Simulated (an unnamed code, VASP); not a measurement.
**GaN in VASP and in the unnamed code**

Contents of POSCAR:

```
GaN
1.0
    0.0000000000      2.1971630923      2.2535006075
    2.1971630923      0.0000000000      2.2535006075
    2.1971630923      2.1971630923      0.0000000000
Ga N
1 1
Direct
    0.0000000000      0.0000000000      0.0000000000
    0.7500000000      0.7500000000      0.7500000000
```

Contents of INCAR.step1:

```
ALGO = Normal
EDIFF = 1E-5
ENCUT = 1460
GGA = PE
GGA_COMPAT = False
ISMEAR = 0
LASPH = True
LCHARG = False
LREAL = False
LWAVE = True
NBANDS = 16
NELM = 120
PREC = Accurate
SIGMA = 0.05
```

Contents of INCAR.step2:

```
ALGO = Normal
EDIFF = 1E-6
ENCUT = 1460
GGA_COMPAT = False
ISIF = 2
ISMEAR = 0
ISTART = 1
LASPH = True
LCHARG = False
LMIXTAU = True
LREAL = False
LWAVE = False
METAGGA = R2SCAN
NBANDS = 16
NELM = 120
PREC = Accurate
SIGMA = 0.05
```

Contents of KPOINTS:

```
k-points
0
Gamma
  10 10 10
```

Input for the unnamed code:

```yaml
crystal:
  lattice:
    - [0.0, 2.1971630923, 2.2535006075]
    - [2.1971630923, 0.0, 2.2535006075]
    - [2.1971630923, 2.1971630923, 0.0]
  atoms:
    - { symbol: Ga, position: [0.0, 0.0, 0.0] }
    - { symbol: "N", position: [0.75, 0.75, 0.75] }
basis:
  ecutwfc: 500
kpoints:
  mp_grid: { grid: [10, 10, 10] }
hamiltonian:
  xc: r2scan
scf:
  occupations: { method: gaussian, width: 0.05 }
output:
  forces: true
  stress: true
  eigenvalues: true
```

Change from the starting cell: strain -0.025 along x and y, +0.000 along z, atoms carried along.

Alike in both runs: task single point; functional r2SCAN; k mesh 10 × 10 × 10; occupations gaussian, width 0.05 eV; no spin polarisation.

|  | VASP | unnamed code |
| --- | --- | --- |
| version | VASP 6.6.1 | unnamed code |
| potentials or method | VASP PAW PBE potentials, release 64 (Ga_d, N_h) | scalar-relativistic, plane waves, PAW |
| plane-wave cutoff (eV) | 1460 | 500 |
| valence electrons in the cell | 18 | 18 |

The unnamed code gave:

* gap on the k mesh at the Fermi level (eV): 2.42
* least direct gap on the mesh (eV): 2.42
* pressure (GPa): 9.6
* traceless stress, the component that is largest in VASP (GPa): -2.29

Q: What did VASP give for the same quantities?

A: gap on the k mesh at the Fermi level (eV): 2.41; least direct gap on the mesh (eV): 2.41; pressure (GPa): 10.7; traceless stress, the component that is largest in VASP (GPa): -2.25.

VASP's potentials were made for PBE, not for r2SCAN. With one functional, cell and mesh, what is left measures potentials, basis and numerics.

Time and hardware:

|  | VASP | unnamed code |
| --- | --- | --- |
| wall time | not given | 13 s |
| run on | 1 core | 1 thread |
| processor | Intel Xeon Platinum 8259CL (Skylake/Cascade Lake) | Intel Xeon at 2.5 GHz (Skylake/Cascade Lake) |
| launch command | `mpirun -np 1 vasp_std > vasp.out` | `dft run input.yaml --threads 1 --pin off --max-ram 2560MiB --backend cpu --events-out ev --progress --plain --runs-dir out` |

Each run was timed once on a host shared with other jobs, which can slow it. A time includes anything else that the run computed. The unnamed code was a development build. These times show the scale of the cost.
